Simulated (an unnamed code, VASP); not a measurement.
**PtSe in VASP and in the unnamed code**

The input POSCAR:

```
PtSe
1.0
    0.0000000000      2.7984111300      2.7984111300
    2.7984111300      0.0000000000      2.7984111300
    2.7984111300      2.7984111300      0.0000000000
Pt Se
1 1
Direct
    0.5000000000      0.5000000000      0.5000000000
    0.0000000000      0.0000000000      0.0000000000
```

INCAR.step1

```
PREC = Accurate
ENCUT = 520
EDIFF = 1E-5
ISMEAR = -1
SIGMA = 0.05
LREAL = False
LASPH = True
NELM = 100
ALGO = Normal
ISIF = 2
LWAVE = True
LCHARG = False
GGA = PE
NBANDS = 15
```

Contents of INCAR.step2:

```
PREC = Accurate
ENCUT = 520
EDIFF = 1E-7
ISMEAR = -1
SIGMA = 0.05
LREAL = False
LASPH = True
NELM = 100
ALGO = Normal
ISIF = 2
LWAVE = False
LCHARG = False
GGA = PE
LHFCALC = True
AEXX = 0.25
PRECFOCK = Normal
ISTART = 1
NBANDS = 15
```

Contents of KPOINTS:

```
Automatic mesh
0
Gamma
  4 4 4
```

input.yaml

```yaml
crystal:
  lattice:
    - [0.0, 2.79841113, 2.79841113]
    - [2.79841113, 0.0, 2.79841113]
    - [2.79841113, 2.79841113, 0.0]
  atoms:
    - { symbol: Pt, position: [0.5, 0.5, 0.5] }
    - { symbol: Se, position: [0.0, 0.0, 0.0] }
hamiltonian:
  xc: pbe0
  pseudopotentials: { kind: paw }
kpoints:
  mp_grid: { grid: [4, 4, 4] }
scf:
  occupations: { method: fermi_dirac, width: 0.05 }
output:
  forces: true
  stress: true
  eigenvalues: true
```

Alike in both runs: task single point; functional PBE0; k mesh 4 × 4 × 4; occupations fermi-dirac, width 0.05 eV; no spin polarisation.

|  | VASP | unnamed code |
| --- | --- | --- |
| version | VASP 6.6.1 | unnamed code |
| potentials or method | VASP PAW PBE potentials, release 64 (Pt, Se) | unnamed-code PAW |
| plane-wave cutoff (eV) | 520 | 420 |
| valence electrons in the cell | 16 | 34 |

The unnamed code gave:

* gap on the k mesh at the Fermi level (eV): none
* pressure (GPa): -16.0

**Question.** Which values does VASP return?

**Answer.** gap on the k mesh at the Fermi level (eV): none; pressure (GPa): -16.3.

A gap of «none» marks a metal or a gap that the smearing closes. The functional is the same, so the differences come from potentials, cutoffs and numerics. VASP's potentials hold 16 valence electrons a cell and the unnamed code's 34, so a difference there can come from the potentials and not from the codes.

The k mesh is coarse, so the values compare programs but aren't converged. Neither program's run includes spin-orbit coupling.

Time and hardware:

|  | VASP | unnamed code |
| --- | --- | --- |
| wall time | not given | 8.9 s |
| run on | 1 core | 2 threads |
| processor | Intel Xeon Platinum 8375C (Ice Lake) | Arm Neoverse V2 |
| launch command | `mpirun -np 1 vasp_std > vasp.out` | `dft run input.yaml --threads 2 --pin off --max-ram 5632MiB --backend cpu --events-out ev --progress --plain --runs-dir out` |

Each time is that of a single run on a shared host, so it is rough. A time includes anything else that the run computed. The unnamed code was a development build.
